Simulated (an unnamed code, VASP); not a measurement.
**TiO2 in VASP and in the unnamed code**

```
Ti O
1.0
    -2.95074    2.95074    4.17508
     2.95074   -2.95074    4.17508
     2.95074    2.95074   -4.17508
Ti O
2 4
Direct
  0.00000 0.00000 0.00000
  0.75000 0.25000 0.50000
  0.37500 0.12878 0.25378
  0.87878 0.62500 0.75378
  0.87122 0.12500 0.24622
  0.87500 0.12122 0.74622
```

Alike in both runs: functional r2SCAN; k mesh 6 × 6 × 6; occupations gaussian, width 0.02 eV; no spin polarisation.

The unnamed code relaxed the structure, and its values are those at the end. VASP's run is a single point on that final structure, the one shown.

```csv
,VASP,unnamed code
version,VASP 6.6.1,unnamed code
potentials or method,"VASP PAW PBE potentials, release 64 (Ti_sv, O)","scalar-relativistic, plane waves, PAW"
plane-wave cutoff (eV),520,500
valence electrons in the cell,48,48
```

```tsv
	VASP	unnamed code	unnamed code less VASP
gap on the k mesh at the Fermi level (eV)	3.78	3.78	+0.002
least direct gap on the mesh (eV)	3.78	3.79	+0.002
pressure (GPa)	0.4	-0.1	-0.51
```

VASP's potentials were made for PBE, not for r2SCAN.

Run times:

- unnamed code: 267 s of wall time on 1 thread of a virtual AMD Turin (Zen 5), started by `dft run input.yaml --threads 1 --pin off --max-ram 2560MiB --backend cpu --events-out ev --progress --plain --runs-dir out`.

Each time is that of a single run on a shared host, so it is rough. The unnamed code's time covers its whole relaxation, of 13 steps. The unnamed code was a development build.
